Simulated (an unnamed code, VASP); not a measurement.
# CaSe in VASP and in the unnamed code

```xyz
2
Lattice="0.0000 3.2796 3.2796 3.2796 0.0000 3.2796 3.2796 3.2796 0.0000" Properties=species:S:1:pos:R:3 pbc="T T T"
Ca    0.0000    0.0000    0.0000
Se    1.6398    1.6398    1.6398
```

Alike in both runs: task single point; functional PBE; k mesh 6 × 6 × 6; occupations fermi-dirac, width 0.02 eV; no spin polarisation.

|  | VASP | unnamed code |
| --- | --- | --- |
| version | VASP 6.6.1 | unnamed code |
| potentials or method | VASP PAW PBE potentials, release 64 (Ca_sv, Se) | plane waves, PAW |
| plane-wave cutoff (eV) | 520 | 420 |
| valence electrons in the cell | 16 | 26 |

```csv
,VASP,unnamed code,unnamed code less VASP
gap on the k mesh at the Fermi level (eV),3.21,3.21,+0.001
pressure (GPa),0.6,0.4,-0.11
```

VASP's potentials hold 16 valence electrons a cell and the unnamed code's 26, so a difference there can come from the potentials and not from the codes.

How long it took:

- unnamed code: 1 s of wall time on 4 threads of an Arm Neoverse V1, started by `dft run input.yaml --threads 4 --pin off --max-ram 4608MiB --backend cpu --events-out ev --progress --plain --runs-dir out`.

Each time is that of a single run on a host shared with other jobs, which can slow it. A run may also have computed things that aren't shown. The unnamed code was a development build.
